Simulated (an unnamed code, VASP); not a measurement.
**Sn2Sb3Te in VASP and in the unnamed code**

Contents of INCAR:

```
SYSTEM = Sn2Sb3Te
ALGO = Fast
EDIFF = 1E-6
EDIFFG = -0.08
ENCUT = 600
GGA = PE
IBRION = 2
ISIF = 3
ISMEAR = 0
LASPH = .True.
LCHARG = .False.
LREAL = .False.
LWAVE = .False.
NELM = 60
NSW = 36
PREC = Accurate
SIGMA = 0.2
```

Contents of KPOINTS:

```
k-points
0
Gamma
  4 4 2
  0 0 0
```

The input POSCAR:

```
Sn2Sb3Te
1.0
    4.3300000000      0.0000000000      0.0000000000
   -2.1650000000      3.7498900000      0.0000000000
    0.0000000000      0.0000000000     10.6000000000
Sn Sb Te
2 3 1
Direct
    0.6666666700      0.3333333300      0.3350000000
    0.3333333300      0.6666666700      0.6650000000
    0.3333333300      0.6666666700      0.1650000000
    0.6666666700      0.3333333300      0.8350000000
    0.0000000000      0.0000000000      0.5000000000
    0.0000000000      0.0000000000      0.0000000000
```

Input for the unnamed code:

```yaml
crystal:
  lattice:
    - [4.33, 0.0, 0.0]
    - [-2.165, 3.74989, 0.0]
    - [0.0, 0.0, 10.6]
  atoms:
    - { symbol: Sn, position: [0.66666667, 0.33333333, 0.335] }
    - { symbol: Sn, position: [0.33333333, 0.66666667, 0.665] }
    - { symbol: Sb, position: [0.33333333, 0.66666667, 0.165] }
    - { symbol: Sb, position: [0.66666667, 0.33333333, 0.835] }
    - { symbol: Sb, position: [0.0, 0.0, 0.5] }
    - { symbol: Te, position: [0.0, 0.0, 0.0] }
basis:
  ecutwfc: 420
kpoints:
  mp_grid: { grid: [4, 4, 2] }
hamiltonian:
  xc: pbe
scf:
  occupations: { method: gaussian, width: 0.2 }
  lower_state_search: "off"
output:
  forces: true
  stress: true
  eigenvalues: true
relax:
  adjacent_minimum: "off"
  f_tol: 0.08
  max_steps: 16
  cell: { stress_tol: 0.8 }
```

Alike in both runs: task relaxation of cell and atoms; functional PBE; k mesh 4 × 4 × 2; occupations gaussian, width 0.2 eV; no spin polarisation.

|  | VASP | unnamed code |
| --- | --- | --- |
| version | VASP 6.6.1 | unnamed code |
| potentials or method | VASP PAW PBE potentials, release 64 (Sn_d, Sb, Te) | scalar-relativistic, plane waves, PAW |
| plane-wave cutoff (eV) | 600 | 420 |
| valence electrons in the cell | 49 | 89 |

|  | VASP | unnamed code | unnamed code less VASP |
| --- | --- | --- | --- |
| gap on the k mesh at the Fermi level, each at its own relaxed structure (eV) | none | none | - |
| relaxed volume (Å³/atom) | 30.03 | 29.89 | -0.144 |
| relaxed length of the cell vector where the two differ most in proportion (Å) | 4.440 | 4.424 | -0.0162 |

A gap of «none» marks a metal or a gap that the smearing closes. VASP's potentials hold 49 valence electrons a cell and the unnamed code's 89, so a difference there can come from the potentials and not from the codes.

The k mesh is coarse, so the values compare programs but aren't converged. Spin-orbit coupling is off throughout.

Cost of the runs:

|  | VASP | unnamed code |
| --- | --- | --- |
| wall time | not given | 37 s |
| run on | 1 core | 1 thread |
| processor | virtual AMD Turin | Intel Xeon Platinum 8259CL (Skylake/Cascade Lake) |
| launch command | `mpirun -np 1 vasp_std > vasp.out` | `dft run input.yaml --threads 1 --pin off --max-ram 2560MiB --backend cpu --events-out ev --progress --plain --runs-dir out` |

Each time is that of a single run on a shared host, so it is rough. The unnamed code's time covers its whole relaxation, of 5 steps. The unnamed code was a development build. These times show the scale of the cost.
